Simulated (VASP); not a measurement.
# C (Cm) in VASP: further runs, part 2 of 2

VASP 6.6.1. The steps go on from the part before.

## (3) Single point, LDA (atom 1 (C) moved +0.100 Å along Cartesian [1 1 0])

The input, INCAR:

```
SYSTEM = C
ALGO = Normal ; EDIFF = 1E-6
ENCUT = 520 ; ISIF = 2
ISMEAR = 0 ; LASPH = .True.
LCHARG = .False. ; LREAL = .False.
LWAVE = .False. ; NBANDS = 26
NELM = 60 ; PREC = Accurate
SIGMA = 0.03
```

The input, KPOINTS:

```
k-points
0
Gamma
  10 10 10
  0 0 0
```

The input, POSCAR:

```
C
1.0
    0.0000000000     -4.2333014983      0.0000000000
   -2.4455693354     -2.1166507492     -3.3597492418
    2.4455693354     -2.1166507492     -3.3597492418
C
8
Direct
    0.8165899990      0.4855431050      0.5144568950
    0.8332934344      0.0000000000      0.0000000000
    0.3332934344      0.7500000000      0.2500000000
    0.3332934344      0.2500000000      0.7500000000
    0.1667065656      0.5000000000      0.5000000000
    0.1667065656      0.0000000000      0.0000000000
    0.6667065656      0.7500000000      0.2500000000
    0.6667065656      0.2500000000      0.7500000000
```

Potentials or basis: VASP PAW LDA potentials, release 64 (C).

Started as:

```sh
$ cat potpaw_LDA.64/C/POTCAR > POTCAR
$ mpirun -np 1 vasp_std > vasp.out
```

OUTCAR:

```text
SYSTEM = C
   EDIFF = 1E-6
   ENCUT = 520
   ISIF = 2
   ISMEAR = 0
   LASPH = .True.
   LREAL = .False.
   NELM = 60
   PREC = Accurate

 ion  position               nearest neighbor table
   1  0.817  0.486  0.514-   8 1.32   7 1.44   5 1.48
   2  0.833  0.000  0.000-   6 1.41   7 1.41   8 1.41
   3  0.333  0.750  0.250-   7 1.41   6 1.41   5 1.41
   4  0.333  0.250  0.750-   8 1.41   6 1.41   5 1.41
   5  0.167  0.500  0.500-   3 1.41   4 1.41   1 1.48
   6  0.167  0.000  0.000-   2 1.41   3 1.41   4 1.41
   7  0.667  0.750  0.250-   3 1.41   2 1.41   1 1.44
   8  0.667  0.250  0.750-   1 1.32   4 1.41   2 1.41

  LATTYP: Found a body centered orthorhombic cell.
 ALAT       =     4.2333014983
 B/A-ratio  =     1.1553957763
 C/A-ratio  =     1.5872950430

  Lattice vectors:

 A1 = (   2.4455693354,   2.1166507492,   3.3597492418)
 A2 = (  -2.4455693354,  -2.1166507491,   3.3597492418)
 A3 = (   2.4455693354,  -2.1166507492,  -3.3597492418)

Analysis of symmetry for initial positions (statically):
=====================================================================
 Subroutine PRICEL returns:
 Original cell was already a primitive cell.

 Routine SETGRP: Setting up the symmetry group for a
 body centered orthorhombic supercell.

 Subroutine GETGRP returns: Found  2 space group operations
 (whereof  2 operations were pure point group operations)
 out of a pool of  8 trial point group operations.

The static configuration has the point symmetry C_1h.

Analysis of symmetry for dynamics (positions and initial velocities):
=====================================================================
 Subroutine PRICEL returns:
 Original cell was already a primitive cell.

 Routine SETGRP: Setting up the symmetry group for a
 body centered orthorhombic supercell.

 Subroutine GETGRP returns: Found  2 space group operations
[... 138 lines left out ...]
  Thomas-Fermi vector in A             =   2.397086
   LORBIT       =      0    0 simple, 1 ext, 2 COOP (PROOUT), +10 PAW based schemes
   GGA     = CA    functional components
   LHFCALC =     F    Hartree Fock is set to
   AEXX    =    0.0000 exact exchange contribution
   IVDW    =     0    specifies the selected vdW correction
   LEPSILON=     F    determine dielectric tensor
   LRPA    =     F    only Hartree local field effects (RPA)
 non-spin polarized calculation
 Gauss-broadening in eV      SIGMA  =   0.03
  energy-cutoff  :      520.00
  volume of cell :       69.57
 maximum number of plane-waves:      1891
   NGX = 15   NGY = 17   NGZ = 17

 number of electron      31.9999996 magnetization

 Free energy of the ion-electron system (eV)
  ---------------------------------------------------
  ext. energy  EPLUGINS =         0.00000000
  ---------------------------------------------------
  free energy    TOTEN  =       -80.53715984 eV

  energy without entropy =      -80.53708702  energy(sigma->0) =      -80.53712343

 E-fermi :   4.7607     XC(G=0): -10.7914

 val. band max:        4.6739183330   @ k =   0.0000  -0.3000   0.1000
 cond. band min:       4.7613648094   @ k =   0.0000   0.5000   0.2000
 fundamental gap:      0.0874464764
 Fermi energy:         4.7606768083

 k-point     1 :       0.0000    0.0000    0.0000
  band No.  band energies     occupation
      1     -14.9562      2.00000
      2     -10.5380      2.00000
      3     -10.2387      2.00000
      4      -9.3116      2.00000
      5      -8.3458      2.00000
      6      -6.0459      2.00000
[... 685 lines left out ...]
     25      15.8857      0.00000
     26      16.0081      0.00000

 [... further k-points ...]

------------------------ aborting loop because EDIFF is reached ----------------------------------------

  FORCE on cell =-STRESS in cart. coord.  units (eV):
  Direction    XX          YY          ZZ          XY          YZ          ZX
  --------------------------------------------------------------------------------------
  -------------------------------------------------------------------------------------
  Total        2.4658983      0.4207303     -0.0449429      1.2230753     -0.0000000      0.0000000
  in kB       56.7923311      9.6898789     -1.0350838     28.1687596     -0.0000000      0.0000000
  external PRESSURE =      21.8157087 kB  Pullay stress =       0.0000000 kB

 VOLUME and BASIS-vectors are now :
 -----------------------------------------------------------------------------
  energy-cutoff  :      520.00
  volume of cell :       69.57
      direct lattice vectors                 reciprocal lattice vectors
     0.000000000 -4.233301498  0.000000000     0.000000000 -0.236222249  0.148820630
    -2.445569335 -2.116650749 -3.359749242    -0.204451370  0.000000000 -0.148820630
     2.445569335 -2.116650749 -3.359749242     0.204451370  0.000000000 -0.148820630

 POSITION                                       TOTAL-FORCE (eV/Angst)
 -----------------------------------------------------------------------------------
      0.07071     -5.57352     -3.35975        -5.496498     -4.629561      0.000000
      0.00000     -3.52758      0.00000         0.679624     -0.362915      0.000000
     -1.22278     -3.52758     -3.35975        -0.004705      0.342466      0.000000
      1.22278     -3.52758     -3.35975        -0.057061      0.536234      0.000000
      0.00000     -2.82237     -3.35975         0.849331      1.397374      0.000000
      0.00000     -0.70572      0.00000        -0.152918      0.241059      0.000000
     -1.22278     -4.93902     -3.35975         1.085269      0.492150      0.000000
      1.22278     -4.93902     -3.35975         3.096959      1.983193      0.000000
 -----------------------------------------------------------------------------------
    total drift:                                0.000120      0.000080     -0.000000

  FREE ENERGIE OF THE ION-ELECTRON SYSTEM (eV)
  ---------------------------------------------------
  free  energy   TOTEN  =       -80.5371598404 eV

  energy  without entropy=      -80.5370870210  energy(sigma->0) =      -80.53712343
```

stdout:

```text
POSCAR found type information on POSCAR C
 POSCAR found :  1 types and       8 ions
 scaLAPACK will be used
 LDA part: xc-table for (Slater(with rela. corr.)+CA(PZ))
 , standard interpolation
 POSCAR, INCAR and KPOINTS ok, starting setup
 FFT: planning ... GRIDC
 FFT: planning ... GRID_SOFT
 FFT: planning ... GRID
 WAVECAR not read
 entering main loop
```

It took 2.7 min on 1 thread of Intel Xeon 6975P-C (Granite Rapids), shared host; peak memory 0.4 GiB.

What came out:

| Item | Value |
| --- | --- |
| Free energy | -80.5372 eV |
| Pressure | 2.2 GPa |
| Largest force | 7.186 eV/Å |
| Band gap on the k mesh | zero (bands 16 and 17 overlap by 0.04 eV) |

Forces on the atoms (eV/Å):
```
C   -5.496 -4.630  0.000
C    0.680 -0.363  0.000
C   -0.005  0.342  0.000
C   -0.057  0.536  0.000
C    0.849  1.397  0.000
C   -0.153  0.241  0.000
C    1.085  0.492  0.000
C    3.097  1.983  0.000
```

Caveat: the cell differs from its parent crystal (atom 1 (C) moved +0.100 Å along Cartesian [1 1 0]); the stress differs along the axes, from -0 to 6 GPa; forces of over 1 eV/Å act on the atoms, so gaps and moduli don't describe the material at rest.

## (4) Single point, LDA (atom 1 (C) moved -0.075 Å along Cartesian [1 1 0])

The input, INCAR:

```
SYSTEM = C
PREC = Accurate ; ENCUT = 520
EDIFF = 1E-6 ; ISMEAR = 0
SIGMA = 0.03 ; LREAL = .FALSE.
LASPH = .TRUE. ; NELM = 100
ALGO = Normal ; ISIF = 2
LWAVE = .FALSE. ; LCHARG = .FALSE.
GGA = CA ; NBANDS = 26
```

The input, KPOINTS:

```
Automatic mesh
0
G
  10 10 10
  0 0 0
```

POSCAR: that of step 3 with these lines changed.

```diff
@@ -8,3 +8,3 @@
 Direct
-    0.8165899990      0.4855431050      0.5144568950
+    0.8458210110      0.5108426712      0.4891573288
     0.8332934344      0.0000000000      0.0000000000
```

Potentials or basis: VASP PAW LDA potentials, release 64 (C).

Started as:

```sh
$ cat potpaw_LDA.64/C/POTCAR > POTCAR
$ mpirun -np 1 vasp_std > vasp.out
```

OUTCAR:

```text
SYSTEM = C
   PREC = Accurate
   ENCUT = 520
   EDIFF = 1E-6
   ISMEAR = 0
   LREAL = .FALSE.
   LASPH = .TRUE.
   NELM = 100
   ISIF = 2
   GGA = CA

 ion  position               nearest neighbor table
   1  0.846  0.511  0.489-   5 1.36   7 1.39   8 1.48
   2  0.833  0.000  0.000-   6 1.41   7 1.41   8 1.41
   3  0.333  0.750  0.250-   7 1.41   6 1.41   5 1.41
   4  0.333  0.250  0.750-   8 1.41   6 1.41   5 1.41
   5  0.167  0.500  0.500-   1 1.36   3 1.41   4 1.41
   6  0.167  0.000  0.000-   2 1.41   3 1.41   4 1.41
   7  0.667  0.750  0.250-   1 1.39   3 1.41   2 1.41
   8  0.667  0.250  0.750-   4 1.41   2 1.41   1 1.48

  LATTYP: Found a body centered orthorhombic cell.
 ALAT       =     4.2333014983
 B/A-ratio  =     1.1553957763
 C/A-ratio  =     1.5872950430

  Lattice vectors:

 A1 = (   2.4455693354,   2.1166507492,   3.3597492418)
 A2 = (  -2.4455693354,  -2.1166507491,   3.3597492418)
 A3 = (   2.4455693354,  -2.1166507492,  -3.3597492418)

Analysis of symmetry for initial positions (statically):
=====================================================================
 Subroutine PRICEL returns:
 Original cell was already a primitive cell.

 Routine SETGRP: Setting up the symmetry group for a
 body centered orthorhombic supercell.

 Subroutine GETGRP returns: Found  2 space group operations
 (whereof  2 operations were pure point group operations)
 out of a pool of  8 trial point group operations.

The static configuration has the point symmetry C_1h.

Analysis of symmetry for dynamics (positions and initial velocities):
=====================================================================
 Subroutine PRICEL returns:
 Original cell was already a primitive cell.

 Routine SETGRP: Setting up the symmetry group for a
 body centered orthorhombic supercell.

 Subroutine GETGRP returns: Found  2 space group operations
 (whereof  2 operations were pure point group operations)
 out of a pool of  8 trial point group operations.

The dynamic configuration has the point symmetry C_1h.

 Subroutine INISYM returns: Found  2 space group operations
 (whereof  2 operations are pure point group operations),
 and found     1 'primitive' translations

----------------------------------------------------------------------------------------

                                     Primitive cell

  volume of cell :      69.5658

  direct lattice vectors                    reciprocal lattice vectors
     0.000000000 -4.233301498  0.000000000     0.000000000 -0.236222249  0.148820630
    -2.445569335 -2.116650749 -3.359749242    -0.204451370  0.000000000 -0.148820630
     2.445569335 -2.116650749 -3.359749242     0.204451370  0.000000000 -0.148820630

  length of vectors
     4.233301498  4.663575317  4.663575317     0.279192641  0.252879304  0.252879304

  position of ions in fractional coordinates (direct lattice)
     0.845821011  0.510842671  0.489157329
     0.833293434  0.000000000  0.000000000
     0.333293434  0.750000000  0.250000000
     0.333293434  0.250000000  0.750000000
     0.166706566  0.500000000  0.500000000
     0.166706566  0.000000000  0.000000000
     0.666706566  0.750000000  0.250000000
     0.666706566  0.250000000  0.750000000

  ion indices of the primitive-cell ions
   primitive index   ion index
[... 33 lines left out ...]
 Found    282 irreducible k-points:

 Following reciprocal coordinates:
            Coordinates               Weight
  0.000000  0.000000  0.000000      1.000000
  0.100000 -0.000000 -0.000000      4.000000
  0.200000 -0.000000 -0.000000      4.000000
  0.300000 -0.000000 -0.000000      4.000000
  0.400000 -0.000000 -0.000000      4.000000
  0.500000 -0.000000 -0.000000      2.000000
[... 16 lines left out ...]
 -0.200000 -0.300000 -0.200000      4.000000
 -0.100000  0.100000  0.000000      4.000000
 [... further k-points ...]
   k-points           NKPTS =    282   k-points in BZ     NKDIM =    282   number of bands    NBANDS=     26
   number of dos      NEDOS =    301   number of ions     NIONS =      8
   total plane-waves  NPLWV =  41472
   dimension x,y,z NGX =    32 NGY =   36 NGZ =   36
   dimension x,y,z NGXF=    64 NGYF=   72 NGZF=   72
   ions per type =               8
   NGX,Y,Z   is equivalent  to a cutoff of  12.57, 12.83, 12.83 a.u.
   NGXF,Y,Z  is equivalent  to a cutoff of  25.13, 25.67, 25.67 a.u.
 SYSTEM =  C
   PREC   = accura    normal or accurate (medium, high low for compatibility)
   ISTART =      0    job   : 0-new  1-cont  2-samecut
   ICHARG =      2    charge: 1-file 2-atom 10-const
   ISPIN  =      1    spin polarized calculation?
   LNONCOLLINEAR =      F non collinear calculations
   LSORBIT =      F    spin-orbit coupling
   LASPH  =      T    aspherical Exc in radial PAW
   ENCUT  =  520.0 eV  38.22 Ry    6.18 a.u.   7.87  8.67  8.67*2*pi/ulx,y,z
   NELM   =    100;   NELMIN=  2; NELMDL= -5     # of ELM steps
   EDIFF  = 0.1E-05   stopping-criterion for ELM
   LREAL  =      F    real-space projection
   EDIFFG = 0.1E-04   stopping-criterion for IOM
   NSW    =      0    number of steps for IOM
   IBRION =     -1    ionic relax: 0-MD 1-quasi-New 2-CG
   NFREE  =      0    steps in history (QN), initial steepest desc. (CG)
   ISIF   =      2    stress and relaxation
   ISYM   =      2    0-nonsym 1-usesym 2-fastsym
   POTIM  = 0.5000    time-step for ionic-motion
   TEBEG  =    0.0;   TEEND  =   0.0 temperature during run
   PSTRESS=    0.0 pullay stress
   NELECT =      32.0000    total number of electrons
   NUPDOWN=      -1.0000    fix difference up-down
   EMIN   =  10.00;   EMAX   =-10.00  energy-range for DOS
   EFERMI =   0.00;   METHOD = LEGACY
   ISMEAR =     0;   SIGMA  =   0.03  broadening in eV -4-tet -1-fermi 0-gaus
   EFERMI_NEDOS =   21; number of points for ismear=-14 and -15
   IALGO  =     38    algorithm
   IMIX   =      4    mixing-type and parameters
     AMIX     =   0.40;   BMIX     =  1.00
     AMIX_MAG =   1.60;   BMIX_MAG =  1.00
  volume/ion in A,a.u.               =       8.70        58.68
  Fermi-wavevector in a.u.,A,eV,Ry     =   1.263745  2.388132 21.729206  1.597052
  Thomas-Fermi vector in A             =   2.397086
   LORBIT       =      0    0 simple, 1 ext, 2 COOP (PROOUT), +10 PAW based schemes
   GGA     = CA    functional components
   LHFCALC =     F    Hartree Fock is set to
   AEXX    =    0.0000 exact exchange contribution
   IVDW    =     0    specifies the selected vdW correction
   LEPSILON=     F    determine dielectric tensor
   LRPA    =     F    only Hartree local field effects (RPA)
 non-spin polarized calculation
 Gauss-broadening in eV      SIGMA  =   0.03
  energy-cutoff  :      520.00
  volume of cell :       69.57
 maximum number of plane-waves:      1891
   NGX = 15   NGY = 17   NGZ = 17

 number of electron      31.9999997 magnetization

 Free energy of the ion-electron system (eV)
  ---------------------------------------------------
  ext. energy  EPLUGINS =         0.00000000
  ---------------------------------------------------
  free energy    TOTEN  =       -80.70954221 eV

  energy without entropy =      -80.70946902  energy(sigma->0) =      -80.70950562

 E-fermi :   4.6851     XC(G=0): -10.7925

 val. band max:        4.6844133098   @ k =   0.0000   0.5000   0.2000
 cond. band min:       4.8410952983   @ k =   0.0000  -0.3000   0.1000
 fundamental gap:      0.1566819885
 Fermi energy:         4.6850828849

 k-point     1 :       0.0000    0.0000    0.0000
  band No.  band energies     occupation
      1     -14.9467      2.00000
      2     -10.4352      2.00000
      3     -10.2776      2.00000
      4      -9.2112      2.00000
      5      -8.5963      2.00000
      6      -5.8020      2.00000
[... 685 lines left out ...]
     25      15.7451      0.00000
     26      15.9541      0.00000

 [... further k-points ...]
[... 5 lines left out ...]
  --------------------------------------------------------------------------------------
  -------------------------------------------------------------------------------------
  Total        0.2533857      1.7407826     -0.0459860     -0.5911297     -0.0000000      0.0000000
  in kB        5.8357492     40.0921254     -1.0591074    -13.6143636     -0.0000000      0.0000000
  external PRESSURE =      14.9562557 kB  Pullay stress =       0.0000000 kB

 VOLUME and BASIS-vectors are now :
 -----------------------------------------------------------------------------
  energy-cutoff  :      520.00
  volume of cell :       69.57
      direct lattice vectors                 reciprocal lattice vectors
     0.000000000 -4.233301498  0.000000000     0.000000000 -0.236222249  0.148820630
    -2.445569335 -2.116650749 -3.359749242    -0.204451370  0.000000000 -0.148820630
     2.445569335 -2.116650749 -3.359749242     0.204451370  0.000000000 -0.148820630

 POSITION                                       TOTAL-FORCE (eV/Angst)
 -----------------------------------------------------------------------------------
     -0.05303     -5.69727     -3.35975         2.964286      3.405370      0.000000
      0.00000     -3.52758      0.00000        -0.463444      0.273989      0.000000
     -1.22278     -3.52758     -3.35975        -0.020043     -0.330837      0.000000
      1.22278     -3.52758     -3.35975         0.079858     -0.350899      0.000000
      0.00000     -2.82237     -3.35975        -0.564085     -1.609286      0.000000
      0.00000     -0.70572      0.00000         0.092193     -0.179876      0.000000
     -1.22278     -4.93902     -3.35975        -0.856414     -0.323407      0.000000
      1.22278     -4.93902     -3.35975        -1.232352     -0.885054      0.000000
 -----------------------------------------------------------------------------------
    total drift:                                0.000089      0.000098      0.000000

  FREE ENERGIE OF THE ION-ELECTRON SYSTEM (eV)
  ---------------------------------------------------
  free  energy   TOTEN  =       -80.7095422149 eV

  energy  without entropy=      -80.7094690202  energy(sigma->0) =      -80.70950562
```

It took 2.5 min on 1 thread of Intel Xeon 6975P-C (Granite Rapids), shared host; peak memory 0.4 GiB.

What came out:

* Free energy: -80.7095 eV
* Pressure: 1.5 GPa
* Largest force: 4.515 eV/Å
* Band gap on the k mesh: zero (bands 16 and 17 overlap by 0.22 eV)

Forces on the atoms (eV/Å):
```
C    2.964  3.405  0.000
C   -0.463  0.274  0.000
C   -0.020 -0.331  0.000
C    0.080 -0.351  0.000
C   -0.564 -1.609  0.000
C    0.092 -0.180  0.000
C   -0.856 -0.323  0.000
C   -1.232 -0.885  0.000
```

Levels at points of the mesh, in eV from the Fermi level:
```tsv
k point	band 14	band 15	band 16	band 17	band 18	band 19
(0.00, 0.00, 0.00)	-3.26	-2.98	-2.66	0.73	3.46	3.75
(0.50, 0.00, 0.00)	-4.69	-2.55	-2.35	1.53	1.82	7.16
(0.00, 0.50, 0.00)	-5.18	-1.07	-0.84	0.70	0.97	7.58
(0.50, 0.50, 0.00)	-5.57	-3.99	-3.71	4.92	5.25	5.53
(0.50, 0.00, 0.50)	-5.50	-3.85	-3.76	4.91	5.00	5.47
(0.00, 0.50, 0.50)	-2.22	-2.01	-1.50	2.22	2.38	2.52
```

Caveat: the cell differs from its parent crystal (atom 1 (C) moved -0.075 Å along Cartesian [1 1 0]); forces of over 1 eV/Å act on the atoms, so gaps and moduli don't describe the material at rest.

## (5) Summary

```csv
cell,gap on the mesh (eV),pressure (GPa),largest force (eV/Å)
"as given, atomic positions A",none,0.9,1.65
"as given, atomic positions B",none,2.2,7.19
"as given, atomic positions C",none,1.5,4.51
```

Alike in all rows: task single point; level LDA; potentials or basis VASP PAW LDA potentials, release 64 (C); no spin polarisation; k mesh 10 × 10 × 10; cutoff (eV) 520; smearing gaussian 0.03 eV.

Caveats: forces of over 1 eV/Å act on the atoms, so gaps and moduli don't describe the material at rest; the stress differs along the axes, from -0 to 6 GPa (at least some runs).

Absolute energies hang on the potentials; compare differences alone.

The gap in the log of VASP goes by the Fermi energy; the results here count the filled bands.